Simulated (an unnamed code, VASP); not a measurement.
# BaCuSF: VASP beside the unnamed code

The input INCAR:

```
SYSTEM = BaCuSF
PREC = Accurate ; ENCUT = 520
EDIFF = 1E-6 ; ISMEAR = 0
SIGMA = 0.01 ; LREAL = .False.
LASPH = .True. ; NELM = 80
ALGO = Normal ; ISIF = 2
LWAVE = .False. ; LCHARG = .True.
GGA = CA ; LELF = .True.
LVHAR = .True. ; NBANDS = 44
```

Contents of KPOINTS:

```
regular mesh
0
Gamma
  6 6 2
  0 0 0
```

POSCAR

```
BaCuSF
1.0
    4.1299260000      0.0000000000      0.0000000000
    0.0000000000      4.1299260000      0.0000000000
    0.0000000000      0.0000000000      9.1064660000
Ba Cu S F
2 2 2 2
Direct
    0.0000000000      0.5000000000      0.8199030000
    0.5000000000      0.0000000000      0.1800970000
    0.5000000000      0.5000000000      0.5000000000
    0.0000000000      0.0000000000      0.5000000000
    0.0000000000      0.5000000000      0.3565070000
    0.5000000000      0.0000000000      0.6434930000
    0.5072640527      0.5000000000      0.0000000000
    0.0000000000      0.0000000000      0.0000000000
```

Input for the unnamed code:

```yaml
crystal:
  lattice:
    - [4.129926, 0.0, 0.0]
    - [0.0, 4.129926, 0.0]
    - [0.0, 0.0, 9.106466]
  atoms:
    - { symbol: Ba, position: [0.0, 0.5, 0.819903] }
    - { symbol: Ba, position: [0.5, 0.0, 0.180097] }
    - { symbol: Cu, position: [0.5, 0.5, 0.5] }
    - { symbol: Cu, position: [0.0, 0.0, 0.5] }
    - { symbol: S, position: [0.0, 0.5, 0.356507] }
    - { symbol: S, position: [0.5, 0.0, 0.643493] }
    - { symbol: F, position: [0.5072640526730987, 0.5, 0.0] }
    - { symbol: F, position: [0.0, 0.0, 0.0] }
kpoints:
  mp_grid:
    grid: [6, 6, 2]
hamiltonian:
  xc: lda
scf:
  occupations:
    method: fixed
output:
  polarization: {}
```

Alike in both runs: task single point; functional LDA; k mesh 6 × 6 × 2; no spin polarisation.

|  | VASP | unnamed code |
| --- | --- | --- |
| version | VASP 6.6.1 | unnamed code |
| potentials or method | VASP PAW LDA potentials, release 64 (Ba_sv, Cu, S, F) | plane waves, PAW |
| plane-wave cutoff (eV) | 520 | 420 |
| occupations | gaussian, width 0.01 eV | fixed |
| valence electrons in the cell | 68 | 84 |

|  | VASP | unnamed code | unnamed code less VASP |
| --- | --- | --- | --- |
| gap on the k mesh at the Fermi level (eV) | 1.51 | 1.49 | -0.023 |

LDA's correlation is that of Perdew and Zunger in VASP and of Perdew and Wang (1992) in the unnamed code. VASP's potentials hold 68 valence electrons a cell and the unnamed code's 84, so a difference there can come from the potentials and not from the codes.

Neither program's run includes spin-orbit coupling.

How long it took:

- unnamed code: 71 s of wall time on 1 thread of an AMD EPYC 7R43 (Zen 3).

Each run was timed once on a host shared with other jobs, which can slow it. A run may also have computed things that aren't shown. The unnamed code was a development build.
